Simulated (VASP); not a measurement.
PtS2:

```
CELL_PARAMETERS angstrom
1.73914 1.00409 5.09587
-1.73914 1.00409 5.09587
0.00000 -2.00819 5.09587
ATOMIC_POSITIONS crystal
Pt 0.99737 0.99737 0.99737
S 0.42560 0.42560 0.42560
S 0.24369 0.24369 0.24369
```

Base run:

* Program: VASP 6.6.1
* Functional: PBE
* Potentials or basis: VASP PAW PBE potentials, release 64 (Pt, S)
* Cutoff: 500 eV
* k mesh: 6 × 6 × 6
* Occupations: methfessel-paxton, width 0.5 eV
* Spin: no spin polarisation

Its results: band gap on the k mesh zero (bands 11 and 12 overlap by 0.40 eV); pressure 3.0 GPa; largest force 0.131 eV/Å.

Problem. The run is repeated on the same cell with these changes: occupations from methfessel-paxton, width 0.5 eV to fermi-dirac, width 0.02 eV; dispersion from none to D3(BJ). What comes out?

Solution. Band gap on the k mesh zero (bands 11 and 12 overlap by 0.41 eV); pressure -1.1 GPa; largest force 0.211 eV/Å.

Caveats: spin-orbit coupling is left out, which moves the levels of the heavy elements; the cell stands under pressure (at least some runs).

Wall time of the runs with 3 atoms in the input: PBE+D3(BJ) single point, 41 s on one MPI rank of Intel Xeon (Emerald Rapids); PBE single point, 62 s on one MPI rank of Intel Xeon 8481C. Launch command: `mpirun -np 1 vasp_std > vasp.out`. This isn't a like-for-like benchmark. The hosts were shared with other jobs.
